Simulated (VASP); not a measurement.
A run of VASP 6.6.1:

File POSCAR:

```
GaAs
1.0
    4.2497555350      0.0000000000      0.0000000000
   -2.1248777675      3.6803962531      0.0000000000
    0.0000000000      0.0000000000      5.7732406470
Ga As
2 2
Direct
    0.3333333333      0.6666666667      0.2500000000
    0.6666666667      0.3333333333      0.7500000000
    0.6666666667      0.3333333333      0.2500000000
    0.3333333333      0.6666666667      0.7500000000
```

Contents of INCAR.step1:

```
SYSTEM = GaAs
PREC = Accurate
ENCUT = 520
EDIFF = 1E-5
ISMEAR = -1
SIGMA = 0.02
LREAL = .FALSE.
LASPH = .TRUE.
NELM = 80
ALGO = Normal
ISIF = 2
LWAVE = .TRUE.
LCHARG = .FALSE.
GGA = PE
NBANDS = 26
KPAR = 4
```

The input INCAR.step2:

```
SYSTEM = GaAs
PREC = Accurate
ENCUT = 520
EDIFF = 1E-7
ISMEAR = -1
SIGMA = 0.02
LREAL = .FALSE.
LASPH = .TRUE.
NELM = 80
ALGO = Normal
ISIF = 2
LWAVE = .FALSE.
LCHARG = .FALSE.
GGA = PE
LHFCALC = .TRUE.
AEXX = 0.05
PRECFOCK = Normal
ISTART = 1
NBANDS = 26
KPAR = 4
```

The input KPOINTS:

```
Automatic mesh
0
G
  6 6 2
  0 0 0
```

Potentials or basis: VASP PAW PBE potentials, release 64 (Ga_d, As).

Launch:

```console
$ cat potpaw_PBE.64/Ga_d/POTCAR potpaw_PBE.64/As/POTCAR > POTCAR
$ cp INCAR.step1 INCAR
$ mpirun -np 4 vasp_std > vasp.out
$ cp INCAR.step2 INCAR
$ mpirun -np 4 vasp_std > vasp.out
```

Hardware: 4 MPI ranks on Oxide Virtual Turin-like Processor, on a shared host.

Q: How long does it take, and how much memory?

A: Wall time 70 min on 4 MPI ranks on Oxide Virtual Turin-like Processor (shared host), peak memory 0.23 GiB a rank. Counts: k points 14.
